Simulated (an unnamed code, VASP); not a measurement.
**Two plane-wave programs on Ge2Sb**

```
Ge Sb
1.0
     3.77639    0.00000    0.00000
    -1.88819    3.27045    0.00000
     0.00000    0.00000    6.18019
Ge Sb
2 1
Direct
  0.66667 0.33333 0.76209
  0.33333 0.66667 0.23791
  0.00000 0.00000 0.00000
```

Change from the starting cell: species swapped into the ZrS2 type (P-3m1, No. 164).

Alike in both runs: task relaxation of cell and atoms; functional PBE; k mesh 6 × 6 × 4; occupations gaussian, width 0.1 eV; no spin polarisation.

```csv
,VASP,unnamed code
version,VASP 6.6.1,unnamed code
potentials or method,"VASP PAW PBE potentials, release 64 (Ge_d, Sb)","scalar-relativistic, plane waves, PAW"
plane-wave cutoff (eV),600,420
valence electrons in the cell,33,43
```

```csv
,VASP,unnamed code,unnamed code less VASP
"gap on the k mesh at the Fermi level, each at its own relaxed structure (eV)",none,none,-
relaxed volume (Å³/atom),21.94,22.99,+1.054
relaxed length of the cell vector where the two differ most in proportion (Å),3.322,5.049,+1.7273
```

A gap of «none» marks a metal or a gap that the smearing closes. One of these differences is far larger than is usual between the two programs; its cause wasn't traced. VASP's potentials hold 33 valence electrons a cell and the unnamed code's 43, so a difference there can come from the potentials and not from the codes.

Neither program's run includes spin-orbit coupling.

Run times:

|  | VASP | unnamed code |
| --- | --- | --- |
| wall time | not given | 20 s |
| run on | 1 core | 1 thread |
| processor | Intel Xeon Platinum 8488C (Sapphire Rapids) | Intel Xeon Platinum 8488C (Sapphire Rapids) |
| launch command | `mpirun -np 1 vasp_std > vasp.out` | `dft run input.yaml --threads 1 --pin off --max-ram 2560MiB --backend cpu --events-out ev --progress --plain --runs-dir out` |

Each run was timed once on a host shared with other jobs, which can slow it. The unnamed code's time covers its whole relaxation, of 9 steps. The unnamed code was a development build. These times show the scale of the cost.
